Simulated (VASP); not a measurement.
## CoSn: single point with PBEsol

The system is CoSn.

```
Sn Co
1.0
     5.24604    0.00000    0.00000
    -2.62302    4.54320    0.00000
     0.00000    0.00000    4.18759
Sn Co
3 3
Direct
  0.00000 0.00000 0.00000
  0.33333 0.66667 0.50000
  0.66667 0.33333 0.50000
  0.50000 0.00000 0.00000
  0.50000 0.50000 0.00000
  0.00000 0.50000 0.00000
```

```json
{
  "Program": "VASP 6.6.1",
  "Task": "single point",
  "Functional": "PBEsol",
  "Potentials or basis": "VASP PAW PBE potentials, release 64 (Sn_d, Co)",
  "Cutoff": "520 eV",
  "k mesh": "5 × 5 × 6",
  "Occupations": "fermi-dirac, width 0.05 eV",
  "Spin": "collinear spin, ferromagnetic start",
  "Starting moments": "[0.0, 0.0, 0.0, 1.5, 1.5, 1.5] μB",
  "Fixed moment": "4.5 μB"
}
```

```
Pressure                                              : 3.3 GPa
Net moment                                            : 4.50 μB per cell
Site moments                                          : Sn +0.11, +0.04 (each value once); Co +1.35 μB
Valence electrons inside the program's atomic spheres : Sn 12.37, 12.50 (each value once); Co 8.31
```

Stress tensor (GPa, compression positive):
```
2.47 0.00 0.00
0.00 2.47 0.00
0.00 0.00 5.04
```

It took 4.5 min on 1 thread of Intel(R) Xeon(R) Platinum 8488C (Sapphire Rapids) (shared host), peak memory 0.33 GiB.

Caveat: the cell stands under pressure; the PAW data sets were made with another functional, which shifts forces and pressure a little; the total moment is fixed, so each spin has its own Fermi level and the state may be an excited one.
